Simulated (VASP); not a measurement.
Wanted: the native input for a VASP 6.6.1 run.

```
Task                   : single point
Functional             : PBE
Potentials or basis    : VASP PAW PBE potentials, release 64 (Li_sv, Nb_sv, O)
Cutoff                 : 520 eV
k mesh                 : 6 × 6 × 6
Occupations            : gaussian, width 0.05 eV
Spin                   : no spin polarisation
Dipole correction      : no
Further INCAR settings : ALGO = Normal; EDIFF = 1e-07; NBANDS = 45
```

The structure of LiNbO3 lies in POSCAR:

```
LiNbO3
1.0
    2.5948427099      1.4981331371      4.6721811297
   -2.5948427099      1.4981331371      4.6721811297
    0.0000000000     -2.9962662741      4.6721811297
Li Nb O
2 2 6
Direct
    0.2990681624      0.4036227300      0.1869050648
    0.7816289705      0.7816289705      0.7816289705
    0.0004207091      0.0004207091      0.0004207091
    0.5004207091      0.5004207091      0.5004207091
    0.1105883052      0.3579662670      0.7210657481
    0.7210657481      0.1105883052      0.3579662670
    0.3579662670      0.7210657481      0.1105883052
    0.2210657481      0.8579662670      0.6105883052
    0.8579662670      0.6105883052      0.2210657481
    0.6105883052      0.2210657481      0.8579662670
```

This cell differs from its parent crystal: atom 1 (Li) moved -0.600 Å towards its neighbour atom 8 (O) at 2.084 Å.

One way to write it, as run:

INCAR

```
PREC = Accurate ; ENCUT = 520
EDIFF = 1E-7 ; ISMEAR = 0
SIGMA = 0.05 ; LREAL = False
LASPH = True ; NELM = 80
ALGO = Normal ; ISIF = 2
LWAVE = False ; LCHARG = False
GGA = PE ; NBANDS = 45
```

KPOINTS

```
Automatic mesh
0
Gamma
  6 6 6
```

Potentials or basis: VASP PAW PBE potentials, release 64 (Li_sv, Nb_sv, O).

Run with:

```console
$ cat potpaw_PBE.64/Li_sv/POTCAR potpaw_PBE.64/Nb_sv/POTCAR potpaw_PBE.64/O/POTCAR > POTCAR
$ mpirun -np 1 vasp_std > vasp.out
```

Results of the run:

```yaml
Largest_force: 2.230 eV/Å
Band_gap_on_the_k_mesh: 3.45 eV, indirect (least direct gap 3.49 eV)
```

Caveat: the cell differs from its parent crystal (atom 1 (Li) moved -0.600 Å towards its neighbour atom 8 (O) at 2.084 Å); forces of over 1 eV/Å act on the atoms, so gaps and moduli don't describe the material at rest.

Run time: 8.9 min on 1 thread of AMD EPYC 9R45 96-Core Processor (Zen 5), on a shared host, peak memory 0.52 GiB.
